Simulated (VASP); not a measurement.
# Be (P6_3/mmc) in VASP: notebook

The runs below take Be through single point, with PBE.

Program: VASP 6.6.1. These are calculated values, not measurements. Logs are shortened: lines on timing, memory, paths and dates and some standing lists are left out, and cuts for length are marked.

### 1 The cell of the first run

Symmetry: P6_3/mmc, No. 194, hexagonal system. The conventional cell has a = 2.185 Å, b = 2.185 Å, c = 3.781 Å, α = 90.00°, β = 90.00°, γ = 120.00°. Be (site symmetry -6m2) has 12 Be at 2.18 to 2.27 Å within 2.9 Å.

### 2 Single point, PBE (strain -0.050 along x and y, +0.050 along z)

File INCAR:

```
PREC = Accurate
ENCUT = 600
EDIFF = 1E-6
ISMEAR = 0
SIGMA = 0.15
LREAL = F
LASPH = T
NELM = 120
ALGO = Normal
ISIF = 2
LWAVE = F
LCHARG = T
GGA = PE
LELF = T
LVHAR = T
NBANDS = 9
GGA_COMPAT = F
```

File KPOINTS:

```
Automatic mesh
0
Gamma
  24 24 14
```

File POSCAR:

```
Be
1.0
    2.1845268857      0.0000000000      0.0000000000
   -1.0922634429      1.8918557782      0.0000000000
    0.0000000000      0.0000000000      3.7809450000
Be
2
Direct
    0.3333333333      0.6666666667      0.2500000000
    0.6666666667      0.3333333333      0.7500000000
```

Potentials or basis: VASP PAW PBE potentials, release 64 (Be).

On the command line:

```
$ cat potpaw_PBE.64/Be/POTCAR > POTCAR
$ mpirun -np 1 vasp_std > vasp.out
```

OUTCAR:

```text
PREC = Accurate
   ENCUT = 600
   EDIFF = 1E-6
   ISMEAR = 0
   LREAL = F
   LASPH = T
   NELM = 120
   ISIF = 2
   GGA = PE

 ion  position               nearest neighbor table
   1  0.333  0.667  0.250-   2 2.27   2 2.27   2 2.27   2 2.27   2 2.27   2 2.27
   2  0.667  0.333  0.750-   1 2.27   1 2.27   1 2.27   1 2.27   1 2.27   1 2.27

  LATTYP: Found a hexagonal cell.
 ALAT       =     2.1845268857
 C/A-ratio  =     1.7307843748

  Lattice vectors:

 A1 = (   2.1845268857,   0.0000000000,   0.0000000000)
 A2 = (  -1.0922634429,   1.8918557782,   0.0000000000)
 A3 = (   0.0000000000,   0.0000000000,   3.7809450000)

Analysis of symmetry for initial positions (statically):
=====================================================================
 Subroutine PRICEL returns:
 Original cell was already a primitive cell.

 Routine SETGRP: Setting up the symmetry group for a
 hexagonal supercell.

 Subroutine GETGRP returns: Found 24 space group operations
 (whereof 12 operations were pure point group operations)
 out of a pool of 24 trial point group operations.

The static configuration has the point symmetry D_3d.
 The point group associated with its full space group is D_6h.

Analysis of symmetry for dynamics (positions and initial velocities):
=====================================================================
 Subroutine PRICEL returns:
 Original cell was already a primitive cell.

 Routine SETGRP: Setting up the symmetry group for a
 hexagonal supercell.

 Subroutine GETGRP returns: Found 24 space group operations
 (whereof 12 operations were pure point group operations)
 out of a pool of 24 trial point group operations.

The dynamic configuration has the point symmetry D_3d.
 The point group associated with its full space group is D_6h.

 Subroutine INISYM returns: Found 24 space group operations
 (whereof 12 operations are pure point group operations),
 and found     1 'primitive' translations

----------------------------------------------------------------------------------------

                                     Primitive cell

  volume of cell :      15.6259

  direct lattice vectors                    reciprocal lattice vectors
     2.184526886  0.000000000  0.000000000     0.457765023  0.264290759  0.000000000
    -1.092263443  1.891855778  0.000000000     0.000000000  0.528581518  0.000000000
     0.000000000  0.000000000  3.780945000     0.000000000  0.000000000  0.264484144

  length of vectors
     2.184526886  2.184526886  3.780945000     0.528581518  0.528581518  0.264484144

  position of ions in fractional coordinates (direct lattice)
     0.333333333  0.666666667  0.250000000
     0.666666667  0.333333333  0.750000000

  ion indices of the primitive-cell ions
   primitive index   ion index
                 1           1
                 2           2

----------------------------------------------------------------------------------------

 KPOINTS: Automatic mesh

Automatic generation of k-mesh.
 Grid dimensions read from file:
 generate k-points for:   24   24   14

 Generating k-lattice:

  Cartesian coordinates                     Fractional coordinates (reciprocal lattice)
     0.019073543  0.011012115  0.000000000     0.041666667  0.000000000  0.000000000
     0.000000000  0.022024230  0.000000000     0.000000000  0.041666667  0.000000000
     0.000000000  0.000000000  0.018891725     0.000000000  0.000000000  0.071428571

  Length of vectors
     0.022024230  0.022024230  0.018891725

  Shift w.r.t. Gamma in fractional coordinates (k-lattice)
     0.000000000  0.000000000  0.000000000

 Subroutine IBZKPT returns following result:
 ===========================================

 Found    488 irreducible k-points:

 Following reciprocal coordinates:
            Coordinates               Weight
  0.000000  0.000000  0.000000      1.000000
  0.041667  0.000000  0.000000      6.000000
  0.083333  0.000000  0.000000      6.000000
  0.125000  0.000000  0.000000      6.000000
  0.166667  0.000000  0.000000      6.000000
  0.208333  0.000000  0.000000      6.000000
[... 16 lines left out ...]
  0.416667  0.041667  0.000000     12.000000
  0.458333  0.041667  0.000000     12.000000
 [... further k-points ...]
   k-points           NKPTS =    488   k-points in BZ     NKDIM =    488   number of bands    NBANDS=      9
   number of dos      NEDOS =    301   number of ions     NIONS =      2
   total plane-waves  NPLWV =   9720
   dimension x,y,z NGX =    18 NGY =   18 NGZ =   30
   dimension x,y,z NGXF=    36 NGYF=   36 NGZF=   60
   ions per type =               2
   NGX,Y,Z   is equivalent  to a cutoff of  13.70, 13.70, 13.19 a.u.
   NGXF,Y,Z  is equivalent  to a cutoff of  27.40, 27.40, 26.38 a.u.
 SYSTEM =  unknown system
   PREC   = accura    normal or accurate (medium, high low for compatibility)
   ISTART =      0    job   : 0-new  1-cont  2-samecut
   ICHARG =      2    charge: 1-file 2-atom 10-const
   ISPIN  =      1    spin polarized calculation?
   LNONCOLLINEAR =      F non collinear calculations
   LSORBIT =      F    spin-orbit coupling
   LASPH  =      T    aspherical Exc in radial PAW
   ENCUT  =  600.0 eV  44.10 Ry    6.64 a.u.   4.36  4.36  7.55*2*pi/ulx,y,z
   NELM   =    120;   NELMIN=  2; NELMDL= -5     # of ELM steps
   EDIFF  = 0.1E-05   stopping-criterion for ELM
   LREAL  =      F    real-space projection
   EDIFFG = 0.1E-04   stopping-criterion for IOM
   NSW    =      0    number of steps for IOM
   IBRION =     -1    ionic relax: 0-MD 1-quasi-New 2-CG
   NFREE  =      0    steps in history (QN), initial steepest desc. (CG)
   ISIF   =      2    stress and relaxation
   ISYM   =      2    0-nonsym 1-usesym 2-fastsym
   POTIM  = 0.5000    time-step for ionic-motion
   TEBEG  =    0.0;   TEEND  =   0.0 temperature during run
   PSTRESS=    0.0 pullay stress
   NELECT =       4.0000    total number of electrons
   NUPDOWN=      -1.0000    fix difference up-down
   EMIN   =  10.00;   EMAX   =-10.00  energy-range for DOS
   EFERMI =   0.00;   METHOD = LEGACY
   ISMEAR =     0;   SIGMA  =   0.15  broadening in eV -4-tet -1-fermi 0-gaus
   EFERMI_NEDOS =   21; number of points for ismear=-14 and -15
   IALGO  =     38    algorithm
   IMIX   =      4    mixing-type and parameters
     AMIX     =   0.40;   BMIX     =  1.00
     AMIX_MAG =   1.60;   BMIX_MAG =  1.00
  volume/ion in A,a.u.               =       7.81        52.72
  Fermi-wavevector in a.u.,A,eV,Ry     =   1.039472  1.964318 14.701130  1.080503
  Thomas-Fermi vector in A             =   2.174004
   LORBIT       =      0    0 simple, 1 ext, 2 COOP (PROOUT), +10 PAW based schemes
   GGA     = PE    functional components
   LHFCALC =     F    Hartree Fock is set to
   AEXX    =    0.0000 exact exchange contribution
   IVDW    =     0    specifies the selected vdW correction
   LEPSILON=     F    determine dielectric tensor
   LRPA    =     F    only Hartree local field effects (RPA)
 non-spin polarized calculation
 Gauss-broadening in eV      SIGMA  =   0.15
  energy-cutoff  :      600.00
  volume of cell :       15.63
 maximum number of plane-waves:       549
 NGX is ok and might be reduce to    18

 number of electron       4.0000000 magnetization

 Free energy of the ion-electron system (eV)
  ---------------------------------------------------
  ext. energy  EPLUGINS =         0.00000000
  ---------------------------------------------------
  free energy    TOTEN  =        -7.43704589 eV

  energy without entropy =       -7.43470447  energy(sigma->0) =       -7.43587518

 E-fermi :   7.1406     XC(G=0): -10.6452

 val. band max:        7.1367035483   @ k =   0.0833   0.0000   0.0714
 cond. band min:       7.1424873656   @ k =   0.2500   0.1667   0.0000
 fundamental gap:      0.0057838173
 Fermi energy:         7.1405681035

 k-point     1 :       0.0000    0.0000    0.0000
  band No.  band energies     occupation
      1      -4.2943      2.00000
      2       1.8343      2.00000
      3       6.7085      1.99995
      4      25.2199      0.00000
      5      25.2199      0.00000
      6      25.6238      0.00000
      7      27.5616      0.00000
      8      27.5616      0.00000
      9      34.0504      0.00000

 k-point     2 :       0.0417    0.0000    0.0000
  band No.  band energies     occupation
      1      -4.2411      2.00000
      2       1.9050      2.00000
      3       6.7305      1.99989
      4      24.7506      0.00000
      5      24.8606      0.00000
      6      25.6237      0.00000
      7      27.4793      0.00000
      8      27.6826      0.00000
      9      34.1131      0.00000

 k-point     3 :       0.0833    0.0000    0.0000
  band No.  band energies     occupation
      1      -4.0813      2.00000
      2       2.1170      2.00000
      3       6.7956      1.99885
      4      23.5030      0.00000
      5      24.0570      0.00000
      6      25.6063      0.00000
      7      27.2451      0.00000
      8      27.7804      0.00000
      9      33.2183      0.00000

 k-point     4 :       0.1250    0.0000    0.0000
  band No.  band energies     occupation
      1      -3.8150      2.00000
      2       2.4701      2.00000
      3       6.9008      1.97620
      4      21.8031      0.00000
      5      23.1168      0.00000
      6      25.5118      0.00000
      7      26.8139      0.00000
      8      27.6210      0.00000
      9      31.5950      0.00000
[... 205 lines left out ...]
 k-point    22 :       0.3750    0.0417    0.0000
  band No.  band energies     occupation
      1       0.4851      2.00000
      2       6.3203      2.00000
      3       8.1425      0.00000
      4      12.7395      0.00000
      5      16.7975      0.00000
      6      17.3716      0.00000
      7      19.3849      0.00000
      8      24.4592      0.00000
      9      28.7008      0.00000

 k-point    23 :       0.4167    0.0417    0.0000
  band No.  band energies     occupation
      1       1.4437      2.00000
      2       5.3900      2.00000
      3       9.4232      0.00000
      4      12.7746      0.00000
      5      15.0472      0.00000
      6      16.5951      0.00000
      7      18.8914      0.00000
      8      24.2428      0.00000
      9      28.6694      0.00000

 k-point    24 :       0.4583    0.0417    0.0000
  band No.  band energies     occupation
      1       2.2743      2.00000
      2       4.5326      2.00000
      3      10.5574      0.00000
      4      12.9364      0.00000
      5      13.6729      0.00000
      6      16.0749      0.00000
      7      18.6690      0.00000
      8      24.1333      0.00000
      9      28.6490      0.00000

 [... further k-points ...]
[... 5 lines left out ...]
  --------------------------------------------------------------------------------------
  -------------------------------------------------------------------------------------
  Total        1.1394685      1.1394685     -1.4851519     -0.0000000     -0.0000000     -0.0000000
  in kB      116.8334274    116.8334274   -152.2774765     -0.0000000     -0.0000000     -0.0000000
  external PRESSURE =      27.1297928 kB  Pullay stress =       0.0000000 kB

 VOLUME and BASIS-vectors are now :
 -----------------------------------------------------------------------------
  energy-cutoff  :      600.00
  volume of cell :       15.63
      direct lattice vectors                 reciprocal lattice vectors
     2.184526886  0.000000000  0.000000000     0.457765023  0.264290759  0.000000000
    -1.092263443  1.891855778  0.000000000     0.000000000  0.528581518  0.000000000
     0.000000000  0.000000000  3.780945000     0.000000000  0.000000000  0.264484144

 POSITION                                       TOTAL-FORCE (eV/Angst)
 -----------------------------------------------------------------------------------
     -0.00000      1.26124      0.94524        -0.000000     -0.000000      0.000000
      1.09226      0.63062      2.83571         0.000000      0.000000      0.000000
 -----------------------------------------------------------------------------------
    total drift:                                0.000000     -0.000000      0.000000

  FREE ENERGIE OF THE ION-ELECTRON SYSTEM (eV)
  ---------------------------------------------------
  free  energy   TOTEN  =        -7.4370458927 eV

  energy  without entropy=       -7.4347044663  energy(sigma->0) =       -7.43587518
```

Wall time 67 s (1 thread of Intel Xeon (Emerald Rapids), shared host); peak memory 0.18 GiB.

What came out:

```
Free energy            : -7.4370 eV
Pressure               : 2.7 GPa
Band gap on the k mesh : zero (bands 2 and 3 overlap by 1.43 eV)
```

Stress tensor (GPa, compression positive):
```
 11.68   0.00   0.00
  0.00  11.68   0.00
  0.00   0.00 -15.23
```

Caveat: the cell differs from its parent crystal (strain -0.050 along x and y, +0.050 along z); the stress differs along the axes, from -15 to 12 GPa.

[end of part 1 of 2]

The gap in the log of VASP goes by the Fermi energy; the results here count the filled bands.